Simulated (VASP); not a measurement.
Set up this calculation in VASP 6.6.1, as the native input.

| Item | Value |
| --- | --- |
| Task | single point |
| Functional | PBE |
| Potentials or basis | VASP PAW PBE potentials, release 64 (Sc_sv, Ti_sv, Te) |
| Cutoff | 500 eV |
| k mesh | 4 × 4 × 3 |
| Occupations | gaussian, width 0.2 eV |
| Spin | no spin polarisation |
| Dipole correction | no |
| Further INCAR settings | ALGO = Normal; EDIFF = 1e-06; NBANDS = 28 |

The structure of ScTiTe3 lies in POSCAR:

```
ScTiTe3
1.0
    5.4421238677      0.0000000000      0.0000000000
    0.0000000000      5.4421238677      0.0000000000
    0.0000000000      0.0000000000      5.4435993075
Sc Ti Te
1 1 3
Direct
    0.0000000000      0.0000000000      0.0000000000
    0.5000000000      0.5000000000      0.5000000000
    0.0000000000      0.0000000000      0.5000000000
    0.5000000000      0.0000000000      0.0000000000
    0.0000000000      0.5000000000      0.0000000000
```

The cell was generated, and may not be a known phase.

The input as run:

INCAR

```
PREC = Accurate
ENCUT = 500
EDIFF = 1E-6
ISMEAR = 0
SIGMA = 0.2
LREAL = F
LASPH = T
NELM = 120
ALGO = Normal
ISIF = 2
LWAVE = F
LCHARG = F
GGA = PE
NBANDS = 28
GGA_COMPAT = F
```

KPOINTS

```
Automatic mesh
0
Gamma
  4 4 3
```

Potentials or basis: VASP PAW PBE potentials, release 64 (Sc_sv, Ti_sv, Te).

Command:

```bash
$ cat potpaw_PBE.64/Sc_sv/POTCAR potpaw_PBE.64/Ti_sv/POTCAR potpaw_PBE.64/Te/POTCAR > POTCAR
$ mpirun -np 1 vasp_std > vasp.out
```

Results of the run:

```yaml
Pressure: 0.7 GPa
Band_gap_on_the_k_mesh: zero (an odd number of electrons rules out a gap without spin polarisation)
```

Caveat: the k points lie up to 0.38 Å⁻¹ apart, too coarse for converged energies and pressures of a metal; spin-orbit coupling is left out, which moves the levels of the heavy elements; an odd number of electrons without spin polarisation forces a metal; a magnetic or distorted state may lie lower.

Wall time 2.5 min on 1 thread of Intel Xeon 8481C, on a shared host, peak memory 0.26 GiB.
